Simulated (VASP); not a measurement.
# BAs in VASP: single point with PBEsol+D3(BJ)

Aim: the single point of BAs with PBEsol+D3(BJ).

Program: VASP 6.6.1. These are calculated values, not measurements. Logs are shortened: lines on timing, memory, paths and dates and some standing lists are left out, and cuts for length are marked.

## 1. The cell of the first run

The cell holds a slab with vacuum, 2 atoms: a = 3.355 Å, b = 3.355 Å, c = 21.540 Å, α = 90.00°, β = 90.00°, γ = 120.00°.

## 2. Single point, PBEsol+D3(BJ)

INCAR reads:

```
ALGO     = Normal         # electronic algorithm
DIPOL    = 0.5 0.5 0.648
EDIFF    = 1E-6           # SCF threshold, eV
ENCUT    = 420            # plane-wave cutoff, eV
GGA      = PS             # functional
GGA_COMPAT= F            
IDIPOL   = 3            
ISIF     = 2              # what is computed and relaxed
ISMEAR   = 0              # smearing method
IVDW     = 12             # dispersion correction
LASPH    = T              # aspherical terms in the spheres
LCHARG   = F              # write CHGCAR
LDIPOL   = T            
LREAL    = F              # projectors in reciprocal space
LWAVE    = F              # write WAVECAR
NBANDS   = 11             # bands
NELM     = 120            # most SCF steps
NELMDL   = -8           
PREC     = Accurate       # precision mode
SIGMA    = 0.04           # smearing width, eV
```

KPOINTS reads:

```
k-points
0
Gamma
  12 12 1
```

POSCAR reads:

```
BAs
1.0
    3.3554740626      0.0000000000      0.0000000000
   -1.6777370313      2.9059257800      0.0000000000
    0.0000000000      0.0000000000     21.5400000000
B As
1 1
Direct
    0.3333333333      0.6666666667      0.6499139098
    0.0000000000      0.0000000000      0.6461528579
```

Potentials or basis: VASP PAW PBE potentials, release 64 (B, As).

Command:

```sh
> cat potpaw_PBE.64/B/POTCAR potpaw_PBE.64/As/POTCAR > POTCAR
> mpirun -np 1 vasp_std > vasp.out
```

OUTCAR:

```text
EDIFF = 1E-6
   ENCUT = 420
   GGA = PS
   ISIF = 2
   ISMEAR = 0
   IVDW = 12
   LASPH = T
   LREAL = F
   NELM = 120
   NELMDL = -8
   PREC = Accurate
 IVDW          = 12

 ion  position               nearest neighbor table
   1  0.333  0.667  0.650-   2 1.94   2 1.94   2 1.94
   2  0.000  0.000  0.646-   1 1.94   1 1.94   1 1.94

  LATTYP: Found a hexagonal cell.
 ALAT       =     3.3554740626
 C/A-ratio  =     6.4193611985

  Lattice vectors:

 A1 = (   3.3554740626,   0.0000000000,   0.0000000000)
 A2 = (  -1.6777370313,   2.9059257800,   0.0000000000)
 A3 = (   0.0000000000,   0.0000000000,  21.5400000000)

Analysis of symmetry for initial positions (statically):
=====================================================================
 Subroutine PRICEL returns:
 Original cell was already a primitive cell.

 Routine SETGRP: Setting up the symmetry group for a
 hexagonal supercell.

 Subroutine GETGRP returns: Found  6 space group operations
 (whereof  6 operations were pure point group operations)
 out of a pool of 24 trial point group operations.

The static configuration has the point symmetry C_3v.

Analysis of symmetry for dynamics (positions and initial velocities):
=====================================================================
 Subroutine PRICEL returns:
 Original cell was already a primitive cell.

 Routine SETGRP: Setting up the symmetry group for a
 hexagonal supercell.

 Subroutine GETGRP returns: Found  6 space group operations
 (whereof  6 operations were pure point group operations)
 out of a pool of 24 trial point group operations.

The dynamic configuration has the point symmetry C_3v.

 Subroutine INISYM returns: Found  6 space group operations
 (whereof  6 operations are pure point group operations),
 and found     1 'primitive' translations

----------------------------------------------------------------------------------------

                                     Primitive cell

  volume of cell :     210.0313

  direct lattice vectors                    reciprocal lattice vectors
     3.355474063  0.000000000  0.000000000     0.298020483  0.172062206  0.000000000
    -1.677737031  2.905925780  0.000000000     0.000000000  0.344124412  0.000000000
     0.000000000  0.000000000 21.540000000     0.000000000  0.000000000  0.046425255

  length of vectors
     3.355474063  3.355474063 21.540000000     0.344124412  0.344124412  0.046425255

  position of ions in fractional coordinates (direct lattice)
     0.333333333  0.666666667  0.649913910
     0.000000000  0.000000000  0.646152858

  ion indices of the primitive-cell ions
   primitive index   ion index
                 1           1
                 2           2

----------------------------------------------------------------------------------------

 KPOINTS: k-points

Automatic generation of k-mesh.
 Grid dimensions read from file:
 generate k-points for:   12   12    1

 Generating k-lattice:

  Cartesian coordinates                     Fractional coordinates (reciprocal lattice)
     0.024835040  0.014338517  0.000000000     0.083333333  0.000000000  0.000000000
     0.000000000  0.028677034  0.000000000     0.000000000  0.083333333  0.000000000
     0.000000000  0.000000000  0.046425255     0.000000000  0.000000000  1.000000000

  Length of vectors
     0.028677034  0.028677034  0.046425255

  Shift w.r.t. Gamma in fractional coordinates (k-lattice)
     0.000000000  0.000000000  0.000000000

 Subroutine IBZKPT returns following result:
 ===========================================

 Found     19 irreducible k-points:

 Following reciprocal coordinates:
            Coordinates               Weight
  0.000000  0.000000  0.000000      1.000000
  0.083333  0.000000  0.000000      6.000000
  0.166667  0.000000  0.000000      6.000000
  0.250000  0.000000  0.000000      6.000000
  0.333333  0.000000  0.000000      6.000000
  0.416667  0.000000  0.000000      6.000000
[... 11 lines left out ...]
  0.333333  0.250000  0.000000     12.000000
  0.333333  0.333333  0.000000      2.000000
   k-points           NKPTS =     19   k-points in BZ     NKDIM =     19   number of bands    NBANDS=     11
   number of dos      NEDOS =    301   number of ions     NIONS =      2
   total plane-waves  NPLWV =  82944
   dimension x,y,z NGX =    24 NGY =   24 NGZ =  144
   dimension x,y,z NGXF=    48 NGYF=   48 NGZF=  288
   ions per type =               1   1
   NGX,Y,Z   is equivalent  to a cutoff of  11.89, 11.89, 11.11 a.u.
   NGXF,Y,Z  is equivalent  to a cutoff of  23.78, 23.78, 22.23 a.u.
 SYSTEM =  unknown system
   PREC   = accura    normal or accurate (medium, high low for compatibility)
   ISTART =      0    job   : 0-new  1-cont  2-samecut
   ICHARG =      2    charge: 1-file 2-atom 10-const
   ISPIN  =      1    spin polarized calculation?
   LNONCOLLINEAR =      F non collinear calculations
   LSORBIT =      F    spin-orbit coupling
   LASPH  =      T    aspherical Exc in radial PAW
   ENCUT  =  420.0 eV  30.87 Ry    5.56 a.u.   5.61  5.61 35.99*2*pi/ulx,y,z
   NELM   =    120;   NELMIN=  2; NELMDL= -8     # of ELM steps
   EDIFF  = 0.1E-05   stopping-criterion for ELM
   LREAL  =      F    real-space projection
   EDIFFG = 0.1E-04   stopping-criterion for IOM
   NSW    =      0    number of steps for IOM
   IBRION =     -1    ionic relax: 0-MD 1-quasi-New 2-CG
   NFREE  =      0    steps in history (QN), initial steepest desc. (CG)
   ISIF   =      2    stress and relaxation
   ISYM   =      2    0-nonsym 1-usesym 2-fastsym
   POTIM  = 0.5000    time-step for ionic-motion
   TEBEG  =    0.0;   TEEND  =   0.0 temperature during run
   PSTRESS=    0.0 pullay stress
   NELECT =       8.0000    total number of electrons
   NUPDOWN=      -1.0000    fix difference up-down
   EMIN   =  10.00;   EMAX   =-10.00  energy-range for DOS
   EFERMI =   0.00;   METHOD = LEGACY
   ISMEAR =     0;   SIGMA  =   0.04  broadening in eV -4-tet -1-fermi 0-gaus
   EFERMI_NEDOS =   21; number of points for ismear=-14 and -15
   IALGO  =     38    algorithm
   IMIX   =      4    mixing-type and parameters
     AMIX     =   0.40;   BMIX     =  1.00
     AMIX_MAG =   1.60;   BMIX_MAG =  1.00
  volume/ion in A,a.u.               =     105.02       708.68
  Fermi-wavevector in a.u.,A,eV,Ry     =   0.550821  1.040900  4.128052  0.303403
  Thomas-Fermi vector in A             =   1.582556
   LORBIT       =      0    0 simple, 1 ext, 2 COOP (PROOUT), +10 PAW based schemes
   GGA     = PS    functional components
   LHFCALC =     F    Hartree Fock is set to
   AEXX    =    0.0000 exact exchange contribution
   IVDW    =    12    specifies the selected vdW correction
   LEPSILON=     F    determine dielectric tensor
   LRPA    =     F    only Hartree local field effects (RPA)
 non-spin polarized calculation
 Gauss-broadening in eV      SIGMA  =   0.04
  energy-cutoff  :      420.00
  volume of cell :      210.03
 maximum number of plane-waves:      4151
 NGX is ok and might be reduce to    24
   NGX = 11   NGY = 11   NGZ = 71

 dipolmoment           0.000000      0.000000     -0.000001 electrons x Angstroem

 number of electron       8.0000000 magnetization

 dipolmoment           0.000000      0.000000      0.003773 electrons x Angstroem

 Free energy of the ion-electron system (eV)
  ---------------------------------------------------
  ext. energy  EPLUGINS =         0.00000000
  ---------------------------------------------------
  free energy    TOTEN  =       -11.24336785 eV

  energy without entropy =      -11.24336785  energy(sigma->0) =      -11.24336785

 E-fermi :  -3.3498     XC(G=0):  -2.0178

 val. band max:       -3.5766398232   @ k =   0.3333   0.3333   0.0000
 cond. band min:      -2.8328428551   @ k =   0.3333   0.3333   0.0000
 fundamental gap:      0.7437969681
 Fermi energy:        -3.3498360595

 k-point     1 :       0.0000    0.0000    0.0000
  band No.  band energies     occupation
      1     -17.5079      2.00000
      2      -7.6090      2.00000
      3      -5.0325      2.00000
      4      -5.0325      2.00000
      5       0.1034      0.00000
      6       0.5581      0.00000
      7       1.1934      0.00000
      8       1.3176      0.00000
      9       1.3176      0.00000
     10       1.4626      0.00000
     11       2.3182      0.00000

 k-point     2 :       0.0833    0.0000    0.0000
  band No.  band energies     occupation
      1     -17.4096      2.00000
      2      -7.4978      2.00000
      3      -5.6694      2.00000
      4      -5.2516      2.00000
      5       0.2202      0.00000
      6       0.6042      0.00000
      7       1.3130      0.00000
      8       1.5767      0.00000
      9       1.6857      0.00000
     10       1.7500      0.00000
     11       2.4344      0.00000

 k-point     3 :       0.1667    0.0000    0.0000
  band No.  band energies     occupation
      1     -17.1178      2.00000
      2      -7.1686      2.00000
      3      -7.0638      2.00000
      4      -5.7570      2.00000
      5       0.2028      0.00000
      6       0.5897      0.00000
      7       1.6643      0.00000
      8       1.9476      0.00000
      9       2.5408      0.00000
     10       2.8558      0.00000
     11       2.8889      0.00000

 k-point     4 :       0.2500    0.0000    0.0000
  band No.  band energies     occupation
      1     -16.6454      2.00000
      2      -8.6400      2.00000
      3      -6.6278      2.00000
      4      -6.3103      2.00000
      5      -0.2751      0.00000
      6       0.9693      0.00000
      7       1.4391      0.00000
      8       2.3062      0.00000
      9       2.5755      0.00000
     10       3.4299      0.00000
     11       3.6564      0.00000

 k-point     5 :       0.3333    0.0000    0.0000
  band No.  band energies     occupation
      1     -16.0279      2.00000
      2     -10.1269      2.00000
      3      -6.7678      2.00000
      4      -5.9102      2.00000
      5      -0.6847      0.00000
      6      -0.2370      0.00000
      7       2.0477      0.00000
      8       3.1276      0.00000
      9       3.4352      0.00000
     10       4.2563      0.00000
     11       4.4979      0.00000
[... 141 lines left out ...]
 k-point    16 :       0.4167    0.1667    0.0000
  band No.  band energies     occupation
      1     -14.8303      2.00000
      2     -11.6631      2.00000
      3      -8.5007      2.00000
      4      -4.3104      2.00000
      5      -2.2760      0.00000
      6       0.9855      0.00000
      7       3.7349      0.00000
      8       4.2651      0.00000
      9       4.9605      0.00000
     10       5.9250      0.00000
     11       6.2108      0.00000

 k-point    17 :       0.2500    0.2500    0.0000
  band No.  band energies     occupation
      1     -15.1820      2.00000
      2     -10.8827      2.00000
      3      -8.8267      2.00000
      4      -4.8423      2.00000
      5      -1.4929      0.00000
      6       2.2786      0.00000
      7       3.2471      0.00000
      8       3.4716      0.00000
      9       4.0135      0.00000
     10       4.7513      0.00000
     11       4.8046      0.00000

 k-point    18 :       0.3333    0.2500    0.0000
  band No.  band energies     occupation
      1     -14.7095      2.00000
      2     -11.4262      2.00000
      3      -9.2868      2.00000
      4      -4.0830      2.00000
      5      -2.3541      0.00000
      6       2.5263      0.00000
      7       3.0562      0.00000
      8       4.2875      0.00000
      9       5.1158      0.00000
     10       5.8451      0.00000
     11       6.0266      0.00000

 k-point    19 :       0.3333    0.3333    0.0000
  band No.  band energies     occupation
      1     -14.5209      2.00000
      2     -11.4729      2.00000
      3      -9.6799      2.00000
      4      -3.5766      2.00000
      5      -2.8328      0.00000
      6       2.7371      0.00000
      7       3.2339      0.00000
      8       4.9490      0.00000
      9       5.7264      0.00000
     10       6.1245      0.00000
     11       6.5611      0.00000

------------------------ aborting loop because EDIFF is reached ----------------------------------------

 vacuum level on the upper side and lower side of the slab       (xc-potential included)        -0.051        -0.114

 Edisp (eV)   -0.18371

 E8    (eV) :    -0.1175

  FORCE on cell =-STRESS in cart. coord.  units (eV):
  Direction    XX          YY          ZZ          XY          YZ          ZX
  --------------------------------------------------------------------------------------
  -------------------------------------------------------------------------------------
  Total       0.24806     0.24806    -0.01561     0.00000     0.00000    -0.00000
  in kB       1.89230     1.89230    -0.11909     0.00000     0.00000    -0.00000
  external pressure =        1.22 kB  Pullay stress =        0.00 kB

 VOLUME and BASIS-vectors are now :
 -----------------------------------------------------------------------------
  energy-cutoff  :      420.00
  volume of cell :      210.03
      direct lattice vectors                 reciprocal lattice vectors
     3.355474063  0.000000000  0.000000000     0.298020483  0.172062206  0.000000000
    -1.677737031  2.905925780  0.000000000     0.000000000  0.344124412  0.000000000
     0.000000000  0.000000000 21.540000000     0.000000000  0.000000000  0.046425255

 POSITION                                       TOTAL-FORCE (eV/Angst)
 -----------------------------------------------------------------------------------
     -0.00000      1.93728     13.99915        -0.000000     -0.000000     -0.105383
      0.00000      0.00000     13.91813         0.000000      0.000000      0.105383
 -----------------------------------------------------------------------------------
    total drift:                               -0.000000      0.000000      0.000145

  FREE ENERGIE OF THE ION-ELECTRON SYSTEM (eV)
  ---------------------------------------------------
  free  energy   TOTEN  =       -11.4270815652 eV

  energy  without entropy=      -11.4270815652  energy(sigma->0) =      -11.42708157

 vacuum level on the upper side and lower side of the slab         1.312         1.244
```

Wall time 70 s (1 thread of AMD EPYC 7R43 (Zen 3), shared host); peak memory 0.23 GiB.

Results:

```yaml
Free_energy: -11.4271 eV
Largest_force: 0.105 eV/Å
Band_gap_on_the_k_mesh: 0.74 eV
Dispersion_energy_per_atom: -0.092 eV
```

Forces in eV/Å, atoms in the order of the input:
```
B    0.000  0.000 -0.105
As   0.000  0.000  0.105
```

Levels at points of the mesh, in eV from the valence-band top:
| k point | band 1 | band 2 | band 3 | band 4 | band 5 | band 6 | band 7 | band 8 |
| --- | --- | --- | --- | --- | --- | --- | --- | --- |
| (0.00, 0.00, 0.00) | -13.93 | -4.03 | -1.46 | -1.46 | 3.68 | 4.13 | 4.77 | 4.89 |
| (0.50, 0.00, 0.00) | -11.46 | -8.27 | -3.59 | -1.07 | 1.42 | 2.58 | 7.60 | 8.18 |

Caveat: the PAW data sets were made with another functional, which shifts forces and pressure a little.
